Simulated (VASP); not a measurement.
A run of VASP 6.6.1 is set up as follows.

The input INCAR:

```
SYSTEM = La2O3
  PREC = Accurate
  ENCUT = 600
  EDIFF = 1E-6
  ISMEAR = -1
  SIGMA = 0.01
  LREAL = .FALSE.
  LASPH = .TRUE.
  NELM = 200
  ALGO = Normal
  ISIF = 2
  LWAVE = .FALSE.
  LCHARG = .FALSE.
  NBANDS = 28
  GGA_COMPAT = .FALSE.
  LMAXMIX = 6
```

Contents of KPOINTS:

```
Automatic mesh
0
Gamma
  2 2 2
  0.25 0.25 0.25
```

Contents of POSCAR:

```
La2O3
1.0
    3.9405726846     -0.0000000280      0.0000000000
   -1.9702863181      3.4126360643      0.0000000000
    0.0000000000      0.0000000000      6.1878594200
La O
2 3
Direct
    0.6695046333      0.3306761857      0.7528389287
    0.3304953667      0.6693238143      0.2471610713
    0.6680784383      0.3318324146      0.3535638794
    0.3319215617      0.6681675854      0.6464361206
    0.0000000000      0.0000000000      0.0000000000
```

Potentials or basis: VASP PAW LDA potentials, release 64 (La, O).

Command:

```console
$ cat potpaw_LDA.64/La/POTCAR potpaw_LDA.64/O/POTCAR > POTCAR
$ mpirun -np 1 vasp_std > vasp.out
```

Task: Estimate the largest force.

Result: 0.228 eV/Å.

Task: Predict the band gap on the k mesh.

Result: 3.88 eV (least direct gap 3.96 eV).

Task: Estimate the pressure.

Result: -8.5 GPa.

Stress tensor (GPa, compression positive):
```
-8.91  0.46 -0.34
 0.46 -8.40  0.19
-0.34  0.19 -8.09
```

Caveat: the cell stands under tension; spin-orbit coupling is left out, which moves the levels of the heavy elements; a shifted mesh leaves out Γ, where band edges can lie. A k mesh can miss the band edges.

Time and hardware: the LDA single point behind this (5 atoms in its input) took 4.8 min of wall time on one MPI rank of Intel Xeon 8259CL. The host was shared, so the time is rough.
